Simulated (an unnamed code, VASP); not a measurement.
# Ti3O4: VASP beside the unnamed code

```
Ti O
1.0
     2.91282   -4.03035    0.00000
     2.91282    4.03035    0.00000
     0.00000    0.00000    2.96903
Ti O
3 4
Direct
  0.00000 0.00000 0.50000
  0.50000 0.00000 0.00000
  0.00000 0.50000 0.00000
  0.76278 0.76278 0.01263
  0.25888 0.74112 0.51263
  0.23722 0.23722 0.01263
  0.74112 0.25888 0.51263
```

Change from the starting cell: all O atoms moved +0.037 Å, as atom 4 along Cartesian [0 0 1].

Alike in both runs: task single point; functional PBEsol; k mesh 8 × 8 × 14; occupations gaussian, width 0.15 eV; no spin polarisation.

|  | VASP | unnamed code |
| --- | --- | --- |
| version | VASP 6.6.1 | unnamed code |
| potentials or method | VASP PAW PBE potentials, release 64 (Ti_sv, O) | scalar-relativistic, plane waves, PAW |
| plane-wave cutoff (eV) | 520 | 420 |
| valence electrons in the cell | 60 | 60 |

The unnamed code gave:

```
gap on the k mesh at the Fermi level (eV)                     : none
pressure (GPa)                                                : 0.2
traceless stress, the component that is largest in VASP (GPa) : 0.43
rms of the force components (eV/Å)                            : 0.220
```

**Question.** Estimate VASP's values.

**Answer.** gap on the k mesh at the Fermi level (eV): none; pressure (GPa): 1.0; traceless stress, the component that is largest in VASP (GPa): 0.45; rms of the force components (eV/Å): 0.223.

VASP's potentials were made for PBE, not for PBEsol. Atom by atom the forces differ by 0.012 eV/Å (rms over components). A gap of «none» marks a metal or a gap that the smearing closes. The functional is the same, so the differences come from potentials, cutoffs and numerics.

Time and hardware:

- unnamed code: 16 s of wall time on 2 threads of an Arm Neoverse V2, started by `dft run input.yaml --threads 2 --pin off --max-ram 5120MiB --backend cpu --events-out ev --progress --plain --runs-dir out`.

Each time is that of a single run on a host shared with other jobs, which can slow it. A run may also have computed things that aren't shown. The unnamed code was a development build. These times show the scale of the cost.
